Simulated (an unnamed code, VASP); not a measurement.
## Two plane-wave programs on Ti

Contents of INCAR:

```
PREC = Accurate ; ENCUT = 520
EDIFF = 1E-6 ; ISMEAR = 0
SIGMA = 0.15 ; LREAL = False
LASPH = True ; NELM = 80
ALGO = Fast ; ISIF = 2
LWAVE = False ; LCHARG = False
GGA = PE ; NBANDS = 45
```

Contents of KPOINTS:

```
regular mesh
0
Gamma
  15 15 4
```

Contents of POSCAR:

```
Ti
1.0
   -2.0558584512     -2.0558584512      0.0000000000
    2.0558584512     -2.0558584512      0.0000000000
   -0.4111716902     -0.4111716902     13.1351507070
Ti
6
Direct
   -0.1721642355      0.0000000000      0.8608211773
    0.4843515516      0.5000000000      0.0782422420
   -0.0469516058      0.0000000000      0.2347580290
    0.4217452368      0.5000000000      0.3912738161
   -0.1095579206      0.0000000000      0.5477896032
    0.3591389220      0.5000000000      0.7043053902
```

Input for the unnamed code:

```yaml
crystal:
  lattice:
    - [-2.0558584512, -2.0558584512, 0.0]
    - [2.0558584512, -2.0558584512, 0.0]
    - [-0.4111716902, -0.4111716902, 13.135150707]
  atoms:
    - { symbol: Ti, position: [-0.1721642355, 0.0, 0.8608211773] }
    - { symbol: Ti, position: [0.4843515516, 0.5, 0.078242242] }
    - { symbol: Ti, position: [-0.0469516058, 0.0, 0.234758029] }
    - { symbol: Ti, position: [0.4217452368, 0.5, 0.3912738161] }
    - { symbol: Ti, position: [-0.1095579206, 0.0, 0.5477896032] }
    - { symbol: Ti, position: [0.359138922, 0.5, 0.7043053902] }
basis:
  ecutwfc: 520.0
kpoints:
  mp_grid: { grid: [15, 15, 4] }
hamiltonian:
  xc: pbe
  pseudopotentials: { kind: paw, paw: { folder: soft_1 } }
scf:
  occupations: { method: gaussian, width: 0.15 }
output:
  forces: true
  stress: true
  eigenvalues: true
```

Alike in both runs: task single point; functional PBE; k mesh 15 × 15 × 4; occupations gaussian, width 0.15 eV; no spin polarisation.

|  | VASP | unnamed code |
| --- | --- | --- |
| version | VASP 6.6.1 | unnamed code |
| potentials or method | VASP PAW PBE potentials, release 64 (Ti_sv) | scalar-relativistic, plane waves, PAW |
| plane-wave cutoff (eV) | 520 | 520 |
| valence electrons in the cell | 72 | 72 |

```tsv
	VASP	unnamed code	unnamed code less VASP
gap on the k mesh at the Fermi level (eV)	none	none	-
pressure (GPa)	-4.2	-4.0	+0.20
traceless stress, the component that is largest in VASP (GPa)	0.28	0.29	+0.008
rms of the force components (eV/Å)	0.145	0.147	+0.0016
```

Atom by atom the forces differ by 0.003 eV/Å (rms over components). A gap of «none» marks a metal or a gap that the smearing closes. With one functional, cell and mesh, what is left measures potentials, basis and numerics.

Run times:

- unnamed code: 36 s of wall time on 2 threads of an Intel Xeon Platinum 8488C (Sapphire Rapids), started by `dft run input.yaml --threads 2 --pin off --max-ram 4096MiB --backend cpu --events-out ev --progress --plain --runs-dir out`.

Each run was timed once on a shared host, so it is rough. A time includes anything else that the run computed. The unnamed code was a development build.
